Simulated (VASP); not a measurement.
# WO (Pm-3m) in VASP: further runs

Runs on WO. Level: PBE+U. Tasks: single point, relaxation of cell and atoms.

All numbers are computed with VASP 6.6.1; they aren't measurements. Logs are shortened: lines on timing, memory, paths and dates and some standing lists are left out, and cuts for length are marked.

### Step 1. The cell of the first run

Symmetry: Pm-3m, No. 221, cubic system. Conventional cell: a = 2.848 Å, b = 2.848 Å, c = 2.848 Å, α = 90.00°, β = 90.00°, γ = 90.00°. Within 3.3 Å of W (site symmetry m-3m) lie 8 O at 2.47 Å and 6 W at 2.85 Å. O (site symmetry m-3m) has 8 W at 2.47 Å and 6 O at 2.85 Å within 3.3 Å.

### Step 2. Single point, PBE+U, collinear spin

INCAR

```
SYSTEM = WO
PREC = Accurate
ENCUT = 520
EDIFF = 1E-7
ISMEAR = 0
SIGMA = 0.1
LREAL = .False.
LASPH = .True.
NELM = 150
ALGO = Normal
ISIF = 2
LWAVE = .False.
LCHARG = .False.
ISPIN = 2
MAGMOM = 2.5 0
LORBIT = 11
LMAXMIX = 4
LDAU = .True.
LDAUTYPE = 2
LDAUL = 2 -1
LDAUU = 6.2 0
LDAUJ = 0 0
LDAUPRINT = 1
GGA = PE
NBANDS = 21
```

KPOINTS

```
regular mesh
0
Gamma
  14 14 14
  0 0 0
```

POSCAR

```
WO
1.0
    2.8476416450      0.0000000000      0.0000000000
    0.0000000000      2.8476416450      0.0000000000
    0.0000000000      0.0000000000      2.8476416450
W O
1 1
Direct
    0.0000000000      0.0000000000      0.0000000000
    0.5000000000      0.5000000000      0.5000000000
```

Potentials or basis: VASP PAW PBE potentials, release 64 (W_sv, O).

On the command line:

```console
cat potpaw_PBE.64/W_sv/POTCAR potpaw_PBE.64/O/POTCAR > POTCAR
mpirun -np 1 vasp_std > vasp.out
```

OUTCAR:

```text
SYSTEM = WO
   PREC = Accurate
   ENCUT = 520
   EDIFF = 1E-7
   ISMEAR = 0
   LREAL = .False.
   LASPH = .True.
   NELM = 150
   ISIF = 2
   ISPIN = 2
   LORBIT = 11
   GGA = PE

 ion  position               nearest neighbor table
   1  0.000  0.000  0.000-   2 2.47   2 2.47   2 2.47   2 2.47   2 2.47   2 2.47   2 2.47   2 2.47

   2  0.500  0.500  0.500-   1 2.47   1 2.47   1 2.47   1 2.47   1 2.47   1 2.47   1 2.47   1 2.47

  LATTYP: Found a simple cubic cell.
 ALAT       =     2.8476416450

  Lattice vectors:

 A1 = (   2.8476416450,   0.0000000000,   0.0000000000)
 A2 = (   0.0000000000,   2.8476416450,   0.0000000000)
 A3 = (   0.0000000000,   0.0000000000,   2.8476416450)

Analysis of symmetry for initial positions (statically):
=====================================================================
 Subroutine PRICEL returns:
 Original cell was already a primitive cell.

 Routine SETGRP: Setting up the symmetry group for a
 simple cubic supercell.

 Subroutine GETGRP returns: Found 48 space group operations
 (whereof 48 operations were pure point group operations)
 out of a pool of 48 trial point group operations.

The static configuration has the point symmetry O_h .

Analysis of symmetry for dynamics (positions and initial velocities):
=====================================================================
 Subroutine PRICEL returns:
 Original cell was already a primitive cell.

 Routine SETGRP: Setting up the symmetry group for a
 simple cubic supercell.

 Subroutine GETGRP returns: Found 48 space group operations
 (whereof 48 operations were pure point group operations)
 out of a pool of 48 trial point group operations.

The dynamic configuration has the point symmetry O_h .

Analysis of structural, dynamic, and magnetic symmetry:
=====================================================================
 Subroutine PRICEL returns:
 Original cell was already a primitive cell.

 Routine SETGRP: Setting up the symmetry group for a
 simple cubic supercell.
[... 172 lines left out ...]
  o =  0.0700  v =  0.0000  0.0000  0.0000  0.0000  0.0000  0.0000  0.3931  0.0000  0.9195 -0.0000      0.0000  0.0000  0.0000  0.0000  0.0000  0.0000  0.0000  0.0000  0.0000  0.0000
  o =  0.2831  v =  0.0000  0.9324  0.0000 -0.3614  0.0000  0.0000  0.0000  0.0000  0.0000  0.0000      0.0000  0.0000  0.0000  0.0000  0.0000  0.0000  0.0000  0.0000  0.0000  0.0000
  o =  0.2831  v =  1.0000  0.0000  0.0000  0.0000  0.0000  0.0000  0.0000  0.0000  0.0000  0.0000      0.0000  0.0000  0.0000  0.0000  0.0000  0.0000  0.0000  0.0000  0.0000  0.0000
  o =  0.2831  v =  0.0000 -0.3614  0.0000 -0.9324 -0.0000  0.0000  0.0000  0.0000  0.0000  0.0000      0.0000  0.0000  0.0000  0.0000  0.0000  0.0000  0.0000  0.0000  0.0000  0.0000
  o =  0.4800  v =  0.0000  0.0000  0.0000  0.0000  0.0000  0.0000 -0.0000 -0.1362 -0.0000 -0.9907      0.0000  0.0000  0.0000  0.0000  0.0000  0.0000  0.0000  0.0000  0.0000  0.0000
  o =  0.4800  v =  0.0000  0.0000  0.0000  0.0000  0.0000  0.0000 -0.0000  0.9907  0.0000 -0.1362      0.0000  0.0000  0.0000  0.0000  0.0000  0.0000  0.0000  0.0000  0.0000  0.0000
  o =  0.6327  v =  0.0000  0.0000 -0.0880  0.0000 -0.9961  0.0000  0.0000  0.0000  0.0000  0.0000      0.0000  0.0000  0.0000  0.0000  0.0000  0.0000  0.0000  0.0000  0.0000  0.0000
  o =  0.6327  v =  0.0000 -0.0000  0.9961  0.0000 -0.0880  0.0000  0.0000  0.0000  0.0000  0.0000      0.0000  0.0000  0.0000  0.0000  0.0000  0.0000  0.0000  0.0000  0.0000  0.0000

 number of electron      20.0000006 magnetization       1.2406759

 Free energy of the ion-electron system (eV)
  ---------------------------------------------------
  ext. energy  EPLUGINS =         0.00000000
  ---------------------------------------------------
  free energy    TOTEN  =       -10.95653585 eV

  energy without entropy =      -10.95065302  energy(sigma->0) =      -10.95359443

 E-fermi :  11.2488     XC(G=0): -13.1769

 val. band max:       11.2346656376   @ k =   0.5000   0.4286   0.2143
 cond. band min:      11.2935943623   @ k =   0.4286   0.3571   0.0714
 fundamental gap:      0.0589287247
 Fermi energy:        11.2488191287

 spin component 1

 k-point     1 :       0.0000    0.0000    0.0000
  band No.  band energies     occupation
      1     -64.9413      1.00000
      2     -28.9123      1.00000
      3     -28.9123      1.00000
      4     -28.9123      1.00000
      5     -10.4975      1.00000
      6       4.9669      1.00000
[... 1145 lines left out ...]
     20      33.3190      0.00000
     21      35.7858      0.00000

 [... further k-points ...]

------------------------ aborting loop because EDIFF is reached ----------------------------------------

  FORCE on cell =-STRESS in cart. coord.  units (eV):
  Direction    XX          YY          ZZ          XY          YZ          ZX
  --------------------------------------------------------------------------------------
  -------------------------------------------------------------------------------------
  Total        1.0585730      1.0585730      1.0585730     -0.0000000     -0.0000000     -0.0000000
  in kB       73.4472272     73.4472272     73.4472272     -0.0000000     -0.0000000     -0.0000000
  external PRESSURE =      73.4472272 kB  Pullay stress =       0.0000000 kB

 VOLUME and BASIS-vectors are now :
 -----------------------------------------------------------------------------
  energy-cutoff  :      520.00
  volume of cell :       23.09
      direct lattice vectors                 reciprocal lattice vectors
     2.847641645  0.000000000  0.000000000     0.351167782  0.000000000  0.000000000
     0.000000000  2.847641645  0.000000000     0.000000000  0.351167782  0.000000000
     0.000000000  0.000000000  2.847641645     0.000000000  0.000000000  0.351167782

 POSITION                                       TOTAL-FORCE (eV/Angst)
 -----------------------------------------------------------------------------------
      0.00000      0.00000      0.00000         0.000000      0.000000      0.000000
      1.42382      1.42382      1.42382         0.000000      0.000000      0.000000
 -----------------------------------------------------------------------------------
    total drift:                                0.000000      0.000000     -0.000000

  FREE ENERGIE OF THE ION-ELECTRON SYSTEM (eV)
  ---------------------------------------------------
  free  energy   TOTEN  =       -10.9565358497 eV

  energy  without entropy=      -10.9506530171  energy(sigma->0) =      -10.95359443

 total charge

# of ion       s       p       d       tot
------------------------------------------
    1        2.339   6.187   3.241  11.768
    2        1.610   3.317   0.000   4.927
--------------------------------------------------
tot          3.949   9.504   3.241  16.695

 magnetization (x)

# of ion       s       p       d       tot
------------------------------------------
    1        0.049   0.030   0.936   1.015
    2        0.046  -0.027   0.000   0.019
--------------------------------------------------
tot          0.096   0.004   0.936   1.035
```

OSZICAR:

```text
N       E                     dE             d eps       ncg     rms          rms(c)
DAV:   1     0.161157677203E+03    0.16116E+03   -0.96816E+03 10104   0.103E+03
DAV:   2    -0.595604629417E+01   -0.16711E+03   -0.15953E+03 11040   0.316E+02
DAV:   3    -0.119253985474E+02   -0.59694E+01   -0.59138E+01 11923   0.566E+01
DAV:   4    -0.119528978196E+02   -0.27499E-01   -0.27497E-01 11057   0.412E+00
[... 17 lines left out ...]
DAV:  22    -0.109564568622E+02    0.14170E-04   -0.10600E-05 11490   0.121E-02    0.266E-02
DAV:  23    -0.109565353853E+02   -0.78523E-04   -0.36286E-04 10550   0.784E-02    0.212E-03
DAV:  24    -0.109565346330E+02    0.75230E-06   -0.82861E-06 10735   0.133E-02    0.365E-03
DAV:  25    -0.109565357795E+02   -0.11465E-05   -0.75284E-06 10927   0.112E-02    0.486E-04
DAV:  26    -0.109565358497E+02   -0.70235E-07   -0.40747E-07  9517   0.247E-03
   1 F= -.10956536E+02 E0= -.10953594E+02  d E =-.588283E-02  mag=     1.2401
```

stdout:

```text
POSCAR found type information on POSCAR W O
 POSCAR found :  2 types and       2 ions
 scaLAPACK will be used
 LDA part: xc-table for (Slater+PW92), standard interpolation
 POSCAR, INCAR and KPOINTS ok, starting setup
 FFT: planning ... GRIDC
 FFT: planning ... GRID_SOFT
 FFT: planning ... GRID
 WAVECAR not read
 entering main loop
```

Run time: 2.5 min. Hardware: 1 thread of Intel Xeon Platinum 8259CL at 2.50GHz (Skylake/Cascade Lake), shared host; peak memory 0.22 GiB.

What came out:

| Quantity | Value |
| --- | --- |
| Free energy | -10.9565 eV |
| Pressure | 7.3 GPa |
| Net moment | 1.24 μB per cell |
| Site moments | W +1.01; O +0.02 μB |
| Valence electrons inside the program's atomic spheres | W 11.77; O 4.93 |

Eigenvalues of the final occupation matrices:
| site | spin | trace | eigenvalues |
| --- | --- | --- | --- |
| site 1 d | 1 | 2.11 | 0.28 0.28 0.28 0.63 0.63 |
| site 1 d | 2 | 1.17 | 0.07 0.07 0.07 0.48 0.48 |

Caveat: the cell stands under pressure; spin-orbit coupling is left out, which moves the levels of the heavy elements.

### Step 3. Single point, PBE+U, collinear spin

This run uses another cell than the first one, of 13.80 Å³/atom.

INCAR

```
SYSTEM = WO
ALGO = Normal
EDIFF = 1E-6
ENCUT = 520
GGA = PE
ISIF = 2
ISMEAR = 0
ISPIN = 2
LASPH = .True.
LCHARG = .True.
LDAU = .True.
LDAUJ = 0 0
LDAUL = 2 -1
LDAUPRINT = 1
LDAUTYPE = 2
LDAUU = 6.2 0
LELF = .True.
LMAXMIX = 4
LORBIT = 11
LREAL = .False.
LVHAR = .True.
LWAVE = .False.
MAGMOM = 2.5 0
NBANDS = 21
NELM = 150
PREC = Accurate
SIGMA = 0.1
```

KPOINTS

```
k-points
0
Gamma
  14 14 14
  0 0 0
```

POSCAR

```
WO
1.0
    3.0224116984      0.0000000000      0.0000000000
    0.0000000000      3.0224116984      0.0000000000
    0.0000000000      0.0000000000      3.0224116984
W O
1 1
Direct
    0.0000000000      0.0000000000      0.0000000000
    0.5000000000      0.5000000000      0.5000000000
```

Potentials or basis: VASP PAW PBE potentials, release 64 (W_sv, O).

On the command line:

```console
cat potpaw_PBE.64/W_sv/POTCAR potpaw_PBE.64/O/POTCAR > POTCAR
mpirun -np 1 vasp_std > vasp.out
```

OUTCAR:

```text
SYSTEM = WO
   EDIFF = 1E-6
   ENCUT = 520
   GGA = PE
   ISIF = 2
   ISMEAR = 0
   ISPIN = 2
   LASPH = .True.
   LORBIT = 11
   LREAL = .False.
   NELM = 150
   PREC = Accurate

 ion  position               nearest neighbor table
   1  0.000  0.000  0.000-   2 2.62   2 2.62   2 2.62   2 2.62   2 2.62   2 2.62   2 2.62   2 2.62

   2  0.500  0.500  0.500-   1 2.62   1 2.62   1 2.62   1 2.62   1 2.62   1 2.62   1 2.62   1 2.62

  LATTYP: Found a simple cubic cell.
 ALAT       =     3.0224116984

  Lattice vectors:

 A1 = (   3.0224116984,   0.0000000000,   0.0000000000)
[... 1405 lines left out ...]

 VOLUME and BASIS-vectors are now :
 -----------------------------------------------------------------------------
  energy-cutoff  :      520.00
  volume of cell :       27.61
      direct lattice vectors                 reciprocal lattice vectors
     3.022411698  0.000000000  0.000000000     0.330861610  0.000000000  0.000000000
     0.000000000  3.022411698  0.000000000     0.000000000  0.330861610  0.000000000
     0.000000000  0.000000000  3.022411698     0.000000000  0.000000000  0.330861610

 POSITION                                       TOTAL-FORCE (eV/Angst)
 -----------------------------------------------------------------------------------
      0.00000      0.00000      0.00000         0.000000      0.000000      0.000000
      1.51121      1.51121      1.51121         0.000000      0.000000      0.000000
 -----------------------------------------------------------------------------------
    total drift:                                0.000000      0.000000     -0.000000

  FREE ENERGIE OF THE ION-ELECTRON SYSTEM (eV)
  ---------------------------------------------------
  free  energy   TOTEN  =       -10.6829484013 eV

  energy  without entropy=      -10.6785221337  energy(sigma->0) =      -10.68073527

 total charge

# of ion       s       p       d       tot
------------------------------------------
    1        2.327   6.128   3.042  11.498
    2        1.610   3.235   0.000   4.846
--------------------------------------------------
tot          3.938   9.363   3.042  16.343

 magnetization (x)

# of ion       s       p       d       tot
------------------------------------------
    1        0.038   0.023   1.021   1.082
    2        0.037   0.000   0.000   0.038
--------------------------------------------------
tot          0.075   0.024   1.021   1.120
```

OSZICAR:

```text
N       E                     dE             d eps       ncg     rms          rms(c)
DAV:   1     0.163820348116E+03    0.16382E+03   -0.97466E+03 10080   0.101E+03
DAV:   2    -0.592787156640E+01   -0.16975E+03   -0.16201E+03 10921   0.310E+02
DAV:   3    -0.123221083137E+02   -0.63942E+01   -0.63376E+01 11890   0.574E+01
[... 11 lines left out ...]
DAV:  15    -0.106828570631E+02   -0.37459E-04   -0.83977E-05 11280   0.570E-02    0.664E-02
DAV:  16    -0.106829341003E+02   -0.77037E-04   -0.42887E-04 10550   0.825E-02    0.218E-02
DAV:  17    -0.106829467825E+02   -0.12682E-04   -0.77869E-05 11102   0.277E-02    0.662E-03
DAV:  18    -0.106829482844E+02   -0.15019E-05   -0.69880E-06  9828   0.105E-02    0.170E-03
DAV:  19    -0.106829484013E+02   -0.11690E-06   -0.57683E-07  5320   0.356E-03
   1 F= -.10682948E+02 E0= -.10680735E+02  d E =-.442627E-02  mag=     1.3419
```

Wall time 94 s (1 thread of Intel Xeon Platinum 8259CL at 2.50GHz (Skylake/Cascade Lake), shared host); peak memory 0.23 GiB.

Results:

- Free energy: -10.6829 eV
- Pressure: -22.3 GPa
- Net moment: 1.34 μB per cell
- Site moments: W +1.08; O +0.04 μB
- Valence electrons inside the program's atomic spheres: W 11.50; O 4.85

Eigenvalues of the final occupation matrices:
```csv
site,spin,trace,eigenvalues
site 1 d,1,2.05,0.23 0.23 0.23 0.68 0.68
site 1 d,2,1.02,0.06 0.06 0.06 0.43 0.43
```

Caveat: the cell stands under tension; spin-orbit coupling is left out, which moves the levels of the heavy elements.

### Step 4. Single point, PBE+U, collinear spin

This run uses another cell than the first one, of 14.55 Å³/atom.

INCAR

```
PREC = Accurate
ENCUT = 520
EDIFF = 1E-6
ISMEAR = 0
SIGMA = 0.1
LREAL = False
LASPH = True
NELM = 150
ALGO = Normal
ISIF = 2
LWAVE = False
LCHARG = False
ISPIN = 2
MAGMOM = 2.5 0
LORBIT = 11
LMAXMIX = 4
LDAU = True
LDAUTYPE = 2
LDAUL = 2 -1
LDAUU = 6.2 0
LDAUJ = 0 0
LDAUPRINT = 1
GGA = PE
NBANDS = 21
```

KPOINTS

```
Automatic mesh
0
Gamma
  14 14 14
```

POSCAR

```
WO
1.0
    3.0757696509      0.0000000000      0.0000000000
    0.0000000000      3.0757696509      0.0000000000
    0.0000000000      0.0000000000      3.0757696509
W O
1 1
Direct
    0.0000000000      0.0000000000      0.0000000000
    0.5000000000      0.5000000000      0.5000000000
```

Potentials or basis: VASP PAW PBE potentials, release 64 (W_sv, O).

On the command line:

```console
cat potpaw_PBE.64/W_sv/POTCAR potpaw_PBE.64/O/POTCAR > POTCAR
mpirun -np 1 vasp_std > vasp.out
```

OUTCAR:

```text
PREC = Accurate
   ENCUT = 520
   EDIFF = 1E-6
   ISMEAR = 0
   LREAL = False
   LASPH = True
   NELM = 150
   ISIF = 2
   ISPIN = 2
   LORBIT = 11
   GGA = PE

 ion  position               nearest neighbor table
   1  0.000  0.000  0.000-   2 2.66   2 2.66   2 2.66   2 2.66   2 2.66   2 2.66   2 2.66   2 2.66

   2  0.500  0.500  0.500-   1 2.66   1 2.66   1 2.66   1 2.66   1 2.66   1 2.66   1 2.66   1 2.66

  LATTYP: Found a simple cubic cell.
 ALAT       =     3.0757696509

  Lattice vectors:

 A1 = (   3.0757696509,   0.0000000000,   0.0000000000)
 A2 = (   0.0000000000,   3.0757696509,   0.0000000000)
[... 1404 lines left out ...]

 VOLUME and BASIS-vectors are now :
 -----------------------------------------------------------------------------
  energy-cutoff  :      520.00
  volume of cell :       29.10
      direct lattice vectors                 reciprocal lattice vectors
     3.075769651  0.000000000  0.000000000     0.325121876  0.000000000  0.000000000
     0.000000000  3.075769651  0.000000000     0.000000000  0.325121876  0.000000000
     0.000000000  0.000000000  3.075769651     0.000000000  0.000000000  0.325121876

 POSITION                                       TOTAL-FORCE (eV/Angst)
 -----------------------------------------------------------------------------------
      0.00000      0.00000      0.00000         0.000000      0.000000      0.000000
      1.53788      1.53788      1.53788         0.000000      0.000000      0.000000
 -----------------------------------------------------------------------------------
    total drift:                                0.000000      0.000000     -0.000000

  FREE ENERGIE OF THE ION-ELECTRON SYSTEM (eV)
  ---------------------------------------------------
  free  energy   TOTEN  =       -10.4613903672 eV

  energy  without entropy=      -10.4544660319  energy(sigma->0) =      -10.45792820

 total charge

# of ion       s       p       d       tot
------------------------------------------
    1        2.321   6.112   3.021  11.454
    2        1.607   3.224   0.000   4.831
--------------------------------------------------
tot          3.928   9.336   3.021  16.284

 magnetization (x)

# of ion       s       p       d       tot
------------------------------------------
    1        0.026   0.018   1.086   1.130
    2        0.030   0.014   0.000   0.045
--------------------------------------------------
tot          0.057   0.033   1.086   1.175
```

stdout:

```text
POSCAR found type information on POSCAR W O
 POSCAR found :  2 types and       2 ions
 scaLAPACK will be used
 LDA part: xc-table for (Slater+PW92), standard interpolation
 POSCAR, INCAR and KPOINTS ok, starting setup
 FFT: planning ... GRIDC
 FFT: planning ... GRID_SOFT
 FFT: planning ... GRID
 WAVECAR not read
 entering main loop
```

It took 1.8 min on 1 thread of Intel Xeon Platinum 8259CL at 2.50GHz (Skylake/Cascade Lake), shared host; peak memory 0.23 GiB.

What came out:

* Free energy: -10.4614 eV
* Pressure: -24.2 GPa
* Net moment: 1.36 μB per cell
* Site moments: W +1.13; O +0.04 μB
* Valence electrons inside the program's atomic spheres: W 11.45; O 4.83

Eigenvalues of the final occupation matrices:
```tsv
site	spin	trace	eigenvalues
site 1 d	1	2.08	0.19 0.19 0.19 0.75 0.75
site 1 d	2	0.98	0.05 0.05 0.05 0.41 0.41
```

Caveat: the cell stands under tension; spin-orbit coupling is left out, which moves the levels of the heavy elements.

[end of part 1 of 2]
